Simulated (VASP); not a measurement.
Write the native input for VASP 6.6.1 that does the following.

- Task: single point
- Functional: PBE
- Dispersion: D3(BJ)
- Potentials or basis: VASP PAW PBE potentials, release 64 (Ir)
- Cutoff: 500 eV
- k mesh: 18 × 18 × 18
- Occupations: gaussian, width 0.1 eV
- Spin: no spin polarisation
- Dipole correction: no
- Further INCAR settings: ALGO = Normal; EDIFF = 1e-06; NBANDS = 10

The structure of Ir lies in POSCAR:

```
Ir
1.0
    0.0000000000      1.9201233388      1.9201233388
    1.9201233388      0.0000000000      1.9201233388
    1.9201233388      1.9201233388      0.0000000000
Ir
1
Direct
    0.0000000000      0.0000000000      0.0000000000
```

The input as run:

INCAR

```
SYSTEM = Ir
PREC = Accurate
ENCUT = 500
EDIFF = 1E-6
ISMEAR = 0
SIGMA = 0.1
LREAL = .FALSE.
LASPH = .TRUE.
NELM = 120
ALGO = Normal
ISIF = 2
LWAVE = .FALSE.
LCHARG = .FALSE.
GGA = PE
IVDW = 12
NBANDS = 10
GGA_COMPAT = .FALSE.
```

KPOINTS

```
Automatic mesh
0
G
  18 18 18
  0 0 0
```

Potentials or basis: VASP PAW PBE potentials, release 64 (Ir).

The run is started by

```sh
$ cat potpaw_PBE.64/Ir/POTCAR > POTCAR
$ mpirun -np 1 vasp_std > vasp.out
```

Results of the run:

```
Pressure                   : 0.7 GPa
Band gap on the k mesh     : zero (an odd number of electrons rules out a gap without spin polarisation)
Dispersion energy per atom : -0.734 eV
```

Caveat: spin-orbit coupling is left out, which moves the levels of the heavy elements.

It took 31 s on 1 thread of Intel Xeon 8481C, with other jobs on the host, peak memory 0.16 GiB.
